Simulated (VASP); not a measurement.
# V (Im-3m) in VASP: notebook

Runs on V. Level: PBE. Tasks: single point.

Everything below comes from runs of VASP 6.6.1. Logs are shortened: lines on timing, memory, paths and dates and some standing lists are left out, and cuts for length are marked.

## 1. The cell of the first run

It takes space group Im-3m (No. 229, cubic). The conventional cell has a = 3.032 Å, b = 3.032 Å, c = 3.032 Å, α = 90.00°, β = 90.00°, γ = 90.00°. Within 3.5 Å of V (site symmetry m-3m) lie 14 V at 2.63 to 3.03 Å.

## 2. Single point, PBE, collinear spin, ferromagnetic start

The input, INCAR:

```
PREC = Accurate ; ENCUT = 500
EDIFF = 1E-6 ; ISMEAR = -5
SIGMA = 0.1 ; LREAL = False
LASPH = True ; NELM = 200
ALGO = Normal ; ISIF = 2
LWAVE = False ; LCHARG = False
ISPIN = 2 ; MAGMOM = 2
LORBIT = 11 ; LMAXMIX = 4
GGA = PE ; NBANDS = 16
GGA_COMPAT = False
```

The input, KPOINTS:

```
Automatic mesh
0
Gamma
  11 11 11
```

The input, POSCAR:

```
V
1.0
   -1.5160500000      1.5160500000      1.5160500000
    1.5160500000     -1.5160500000      1.5160500000
    1.5160500000      1.5160500000     -1.5160500000
V
1
Direct
    0.0000000000      0.0000000000      0.0000000000
```

Potentials or basis: VASP PAW PBE potentials, release 64 (V_sv).

On the command line:

```console
$ cat potpaw_PBE.64/V_sv/POTCAR > POTCAR
$ mpirun -np 1 vasp_std > vasp.out
```

OUTCAR:

```text
PREC = Accurate
   ENCUT = 500
   EDIFF = 1E-6
   ISMEAR = -5
   LREAL = False
   LASPH = True
   NELM = 200
   ISIF = 2
   ISPIN = 2
   LORBIT = 11
   GGA = PE

 ion  position               nearest neighbor table
   1  0.000  0.000  0.000-

  LATTYP: Found a body centered cubic cell.
 ALAT       =     3.0321000000

  Lattice vectors:

 A1 = (  -1.5160500000,   1.5160500000,   1.5160500000)
 A2 = (   1.5160500000,  -1.5160500000,   1.5160500000)
 A3 = (   1.5160500000,   1.5160500000,  -1.5160500000)

Analysis of symmetry for initial positions (statically):
=====================================================================
 Subroutine PRICEL returns:
 Original cell was already a primitive cell.

 Routine SETGRP: Setting up the symmetry group for a
 body centered cubic supercell.

 Subroutine GETGRP returns: Found 48 space group operations
 (whereof 48 operations were pure point group operations)
 out of a pool of 48 trial point group operations.

The static configuration has the point symmetry O_h .

Analysis of symmetry for dynamics (positions and initial velocities):
=====================================================================
 Subroutine PRICEL returns:
 Original cell was already a primitive cell.

 Routine SETGRP: Setting up the symmetry group for a
 body centered cubic supercell.

 Subroutine GETGRP returns: Found 48 space group operations
 (whereof 48 operations were pure point group operations)
 out of a pool of 48 trial point group operations.

The dynamic configuration has the point symmetry O_h .

Analysis of structural, dynamic, and magnetic symmetry:
=====================================================================
 Subroutine PRICEL returns:
 Original cell was already a primitive cell.

 Routine SETGRP: Setting up the symmetry group for a
 body centered cubic supercell.

 Subroutine GETGRP returns: Found 48 space group operations
 (whereof 48 operations were pure point group operations)
 out of a pool of 48 trial point group operations.

The overall configuration has the point symmetry O_h .

 Subroutine INISYM returns: Found 48 space group operations
 (whereof 48 operations are pure point group operations),
 and found     1 'primitive' translations

----------------------------------------------------------------------------------------

                                     Primitive cell

  volume of cell :      13.9380

  direct lattice vectors                    reciprocal lattice vectors
    -1.516050000  1.516050000  1.516050000     0.000000000  0.329804426  0.329804426
     1.516050000 -1.516050000  1.516050000     0.329804426  0.000000000  0.329804426
     1.516050000  1.516050000 -1.516050000     0.329804426  0.329804426  0.000000000

  length of vectors
     2.625875627  2.625875627  2.625875627     0.466413892  0.466413892  0.466413892

  position of ions in fractional coordinates (direct lattice)
     0.000000000  0.000000000  0.000000000

  ion indices of the primitive-cell ions
   primitive index   ion index
                 1           1

----------------------------------------------------------------------------------------

 KPOINTS: Automatic mesh

Automatic generation of k-mesh.
 Grid dimensions read from file:
 generate k-points for:   11   11   11

 Generating k-lattice:

  Cartesian coordinates                     Fractional coordinates (reciprocal lattice)
     0.000000000  0.029982221  0.029982221     0.090909091  0.000000000  0.000000000
     0.029982221  0.000000000  0.029982221     0.000000000  0.090909091  0.000000000
     0.029982221  0.029982221  0.000000000     0.000000000  0.000000000  0.090909091

  Length of vectors
     0.042401263  0.042401263  0.042401263

  Shift w.r.t. Gamma in fractional coordinates (k-lattice)
     0.000000000  0.000000000  0.000000000

 TETIRR: Found   1471 inequivalent tetrahedra from     7986

 Subroutine IBZKPT returns following result:
 ===========================================

 Found     56 irreducible k-points:

 Following reciprocal coordinates:
            Coordinates               Weight
  0.000000  0.000000  0.000000      1.000000
  0.090909  0.000000  0.000000     12.000000
  0.181818  0.000000  0.000000     12.000000
  0.272727  0.000000  0.000000     12.000000
  0.363636  0.000000  0.000000     12.000000
  0.454545  0.000000  0.000000     12.000000
[... 16 lines left out ...]
  0.272727  0.181818  0.090909     48.000000
  0.363636  0.181818  0.090909     24.000000
 [... further k-points ...]
   k-points           NKPTS =     56   k-points in BZ     NKDIM =     56   number of bands    NBANDS=     16
   number of dos      NEDOS =    301   number of ions     NIONS =      1
   total plane-waves  NPLWV =   8000
   dimension x,y,z NGX =    20 NGY =   20 NGZ =   20
   dimension x,y,z NGXF=    40 NGYF=   40 NGZF=   40
   ions per type =               1
   NGX,Y,Z   is equivalent  to a cutoff of  12.66, 12.66, 12.66 a.u.
   NGXF,Y,Z  is equivalent  to a cutoff of  25.32, 25.32, 25.32 a.u.
 SYSTEM =  unknown system
   PREC   = accura    normal or accurate (medium, high low for compatibility)
   ISTART =      0    job   : 0-new  1-cont  2-samecut
   ICHARG =      2    charge: 1-file 2-atom 10-const
   ISPIN  =      2    spin polarized calculation?
   LNONCOLLINEAR =      F non collinear calculations
   LSORBIT =      F    spin-orbit coupling
   LASPH  =      T    aspherical Exc in radial PAW
   ENCUT  =  500.0 eV  36.75 Ry    6.06 a.u.   4.79  4.79  4.79*2*pi/ulx,y,z
   NELM   =    200;   NELMIN=  2; NELMDL= -5     # of ELM steps
   EDIFF  = 0.1E-05   stopping-criterion for ELM
   LREAL  =      F    real-space projection
   EDIFFG = 0.1E-04   stopping-criterion for IOM
   NSW    =      0    number of steps for IOM
   IBRION =     -1    ionic relax: 0-MD 1-quasi-New 2-CG
   NFREE  =      0    steps in history (QN), initial steepest desc. (CG)
   ISIF   =      2    stress and relaxation
   ISYM   =      2    0-nonsym 1-usesym 2-fastsym
   POTIM  = 0.5000    time-step for ionic-motion
   TEBEG  =    0.0;   TEEND  =   0.0 temperature during run
   PSTRESS=    0.0 pullay stress
   NELECT =      13.0000    total number of electrons
   NUPDOWN=      -1.0000    fix difference up-down
   EMIN   =  10.00;   EMAX   =-10.00  energy-range for DOS
   EFERMI =   0.00;   METHOD = LEGACY
   ISMEAR =    -5;   SIGMA  =   0.10  broadening in eV -4-tet -1-fermi 0-gaus
   EFERMI_NEDOS =   21; number of points for ismear=-14 and -15
   IALGO  =     38    algorithm
   IMIX   =      4    mixing-type and parameters
     AMIX     =   0.40;   BMIX     =  1.00
     AMIX_MAG =   1.60;   BMIX_MAG =  1.00
  volume/ion in A,a.u.               =      13.94        94.06
  Fermi-wavevector in a.u.,A,eV,Ry     =   1.599518  3.022650 34.809926  2.558457
  Thomas-Fermi vector in A             =   2.696798
   LORBIT       =     11    0 simple, 1 ext, 2 COOP (PROOUT), +10 PAW based schemes
   GGA     = PE    functional components
   LHFCALC =     F    Hartree Fock is set to
   AEXX    =    0.0000 exact exchange contribution
   IVDW    =     0    specifies the selected vdW correction
   LEPSILON=     F    determine dielectric tensor
   LRPA    =     F    only Hartree local field effects (RPA)
 spin polarized calculation
 Fermi weights with tetrahedron method with Bloechl corrections
  energy-cutoff  :      500.00
  volume of cell :       13.94
 maximum number of plane-waves:       370
   NGX =  9   NGY =  9   NGZ =  9

 number of electron      12.9999998 magnetization       0.0006423

 Free energy of the ion-electron system (eV)
  ---------------------------------------------------
  ext. energy  EPLUGINS =         0.00000000
  ---------------------------------------------------
  free energy    TOTEN  =        -8.98565268 eV

  energy without entropy =       -8.98565268  energy(sigma->0) =       -8.98565268

 E-fermi :   9.2876     XC(G=0): -12.7211

 val. band max:        9.2562511022   @ k =   0.3636   0.1818   0.0000
 cond. band min:       9.2286728427   @ k =  -0.3636  -0.4545   0.1818
 fundamental gap:     -0.0275782595
 Fermi energy:         9.2876154963

 spin component 1

 k-point     1 :       0.0000    0.0000    0.0000
  band No.  band energies     occupation
      1     -54.4795      1.00000
      2     -27.8326      1.00000
      3     -27.8326      1.00000
      4     -27.8326      1.00000
      5       2.7776      1.00000
      6       9.6873      0.00000
[... 8 lines left out ...]
     15      36.2560      0.00000
     16      40.2469      0.00000

 k-point     2 :       0.0909    0.0000    0.0000
  band No.  band energies     occupation
      1     -54.4660      1.00000
      2     -27.8990      1.00000
      3     -27.8530      1.00000
      4     -27.8329      1.00000
      5       3.0986      1.00000
      6       9.5550     -0.02392
[... 8 lines left out ...]
     15      36.7093      0.00000
     16      37.6640      0.00000

 k-point     3 :       0.1818    0.0000    0.0000
  band No.  band energies     occupation
      1     -54.4296      1.00000
      2     -28.0752      1.00000
      3     -27.9077      1.00000
      4     -27.8341      1.00000
      5       3.9894      1.00000
      6       9.2159      0.71582
[... 8 lines left out ...]
     15      35.0745      0.00000
     16      35.6709      0.00000
[... 362 lines left out ...]
 k-point    23 :       0.2727    0.1818    0.0909
  band No.  band energies     occupation
      1     -54.3078      1.00000
      2     -28.4902      1.00000
      3     -28.1377      1.00000
      4     -27.9554      1.00000
      5       7.2988      1.00000
      6       8.1332      1.00000
[... 8 lines left out ...]
     15      38.2971      0.00000
     16      40.6682      0.00000

 k-point    24 :       0.3636    0.1818    0.0909
  band No.  band energies     occupation
      1     -54.2981      1.00000
      2     -28.4923      1.00000
      3     -28.1910      1.00000
      4     -27.9607      1.00000
      5       7.2946      1.00000
      6       8.0847      1.00000
[... 8 lines left out ...]
     15      38.2270      0.00000
     16      40.7692      0.00000

 [... further k-points ...]

 spin component 2

 k-point     1 :       0.0000    0.0000    0.0000
  band No.  band energies     occupation
      1     -54.4790      1.00000
      2     -27.8322      1.00000
      3     -27.8322      1.00000
      4     -27.8322      1.00000
      5       2.7779      1.00000
      6       9.6879      0.00000
[... 8 lines left out ...]
     15      36.2562      0.00000
     16      40.2475      0.00000

 k-point     2 :       0.0909    0.0000    0.0000
  band No.  band energies     occupation
      1     -54.4655      1.00000
      2     -27.8985      1.00000
      3     -27.8526      1.00000
      4     -27.8324      1.00000
      5       3.0989      1.00000
      6       9.5556     -0.02383
[... 8 lines left out ...]
     15      36.7096      0.00000
     16      37.6645      0.00000

 k-point     3 :       0.1818    0.0000    0.0000
  band No.  band energies     occupation
      1     -54.4291      1.00000
      2     -28.0747      1.00000
      3     -27.9072      1.00000
      4     -27.8336      1.00000
      5       3.9897      1.00000
      6       9.2165      0.71375
[... 8 lines left out ...]
     15      35.0748      0.00000
     16      35.6714      0.00000
[... 362 lines left out ...]
 k-point    23 :       0.2727    0.1818    0.0909
  band No.  band energies     occupation
      1     -54.3073      1.00000
      2     -28.4897      1.00000
      3     -28.1372      1.00000
      4     -27.9549      1.00000
      5       7.2992      1.00000
      6       8.1337      1.00000
[... 8 lines left out ...]
     15      38.2975      0.00000
     16      40.6686      0.00000

 k-point    24 :       0.3636    0.1818    0.0909
  band No.  band energies     occupation
      1     -54.2976      1.00000
      2     -28.4918      1.00000
      3     -28.1906      1.00000
      4     -27.9602      1.00000
      5       7.2951      1.00000
      6       8.0853      1.00000
[... 8 lines left out ...]
     15      38.2274      0.00000
     16      40.7696      0.00000

 [... further k-points ...]

------------------------ aborting loop because EDIFF is reached ----------------------------------------

  FORCE on cell =-STRESS in cart. coord.  units (eV):
  Direction    XX          YY          ZZ          XY          YZ          ZX
  --------------------------------------------------------------------------------------
  -------------------------------------------------------------------------------------
  Total       -0.5183687     -0.5183687     -0.5183687     -0.0000000     -0.0000000     -0.0000000
  in kB      -59.5866293    -59.5866293    -59.5866293     -0.0000000     -0.0000000     -0.0000000
  external PRESSURE =     -59.5866293 kB  Pullay stress =       0.0000000 kB

 VOLUME and BASIS-vectors are now :
 -----------------------------------------------------------------------------
  energy-cutoff  :      500.00
  volume of cell :       13.94
      direct lattice vectors                 reciprocal lattice vectors
    -1.516050000  1.516050000  1.516050000     0.000000000  0.329804426  0.329804426
     1.516050000 -1.516050000  1.516050000     0.329804426  0.000000000  0.329804426
     1.516050000  1.516050000 -1.516050000     0.329804426  0.329804426  0.000000000

 POSITION                                       TOTAL-FORCE (eV/Angst)
 -----------------------------------------------------------------------------------
      0.00000      0.00000      0.00000         0.000000      0.000000      0.000000
 -----------------------------------------------------------------------------------
    total drift:                                0.000000     -0.000000      0.000000

  FREE ENERGIE OF THE ION-ELECTRON SYSTEM (eV)
  ---------------------------------------------------
  free  energy   TOTEN  =        -8.9856526756 eV

  energy  without entropy=       -8.9856526756  energy(sigma->0) =       -8.98565268

 total charge

# of ion       s       p       d       tot
------------------------------------------
    1        2.331   6.211   3.050  11.593

 magnetization (x)

# of ion       s       p       d       tot
------------------------------------------
    1        0.000   0.000   0.000   0.000
```

It took 32 s on 1 thread of Intel Xeon 8481C, shared host; peak memory 0.15 GiB.

Results:

```
Free energy                                           : -8.9857 eV
Pressure                                              : -6.0 GPa
Net moment                                            : 0.00 μB per cell
Valence electrons inside the program's atomic spheres : V 11.59
```

Levels at points of the mesh, in eV from the Fermi level:
Spin up:
```csv
k point,band 2,band 3,band 4,band 5,band 6,band 7,band 8,band 9,band 10,band 11
"(0.00, 0.00, 0.00)",-37.12,-37.12,-37.12,-6.51,0.40,0.40,0.40,2.32,2.32,20.22
```
Spin down:
| k point | band 4 | band 5 | band 6 | band 7 | band 8 | band 9 |
| --- | --- | --- | --- | --- | --- | --- |
| (0.00, 0.00, 0.00) | -37.12 | -6.51 | 0.40 | 0.40 | 0.40 | 2.32 |

Caveat: the cell stands under tension; the moments typed at the start vanished in this run; tetrahedron occupations give inexact forces and stress in metals.

(Part 1 of 2 ends here.)
